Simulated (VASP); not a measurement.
**Hf2Si: single point with PBE**

Hf2Si:

```
Hf Si
1.0
     0.00000    3.97465    3.97465
     3.97465    0.00000    3.97465
     3.97465    3.97465    0.00000
Hf Si
4 2
Direct
  0.62500 0.62500 0.62500
  0.12500 0.62500 0.62500
  0.62500 0.62500 0.12500
  0.62500 0.12500 0.62500
  0.00000 0.00000 0.00000
  0.25000 0.25000 0.25000
```

| Quantity | Value |
| --- | --- |
| Program | VASP 6.6.1 |
| Task | single point |
| Functional | PBE |
| Potentials or basis | VASP PAW PBE potentials, release 64 (Hf_pv, Si) |
| Cutoff | 500 eV |
| k mesh | 8 × 8 × 8 |
| Occupations | gaussian, width 0.1 eV |
| Spin | no spin polarisation |

```json
{
  "Pressure": "-0.4 GPa",
  "Band gap on the k mesh": "zero (bands 24 and 25 overlap by 0.95 eV)"
}
```

Levels at points of the mesh, in eV from the Fermi level:
| k point | band 20 | band 21 | band 22 | band 23 | band 24 | band 25 | band 26 | band 27 | band 28 | band 29 |
| --- | --- | --- | --- | --- | --- | --- | --- | --- | --- | --- |
| (0.00, 0.00, 0.00) | -2.60 | -2.60 | -0.62 | -0.62 | -0.62 | -0.61 | -0.61 | 1.68 | 3.37 | 3.37 |
| (0.50, 0.00, 0.00) | -2.26 | -1.07 | -1.07 | -0.25 | -0.08 | 0.69 | 0.69 | 1.01 | 1.01 | 1.19 |
| (0.50, 0.50, 0.00) | -1.59 | -1.32 | -1.32 | -0.02 | -0.02 | 1.02 | 1.02 | 1.22 | 1.22 | 1.28 |

Wall time 75 s on 1 thread of Intel(R) Xeon(R) 6975P-C (Granite Rapids), on a shared host, peak memory 0.28 GiB.

Caveat: spin-orbit coupling is left out, which moves the levels of the heavy elements.
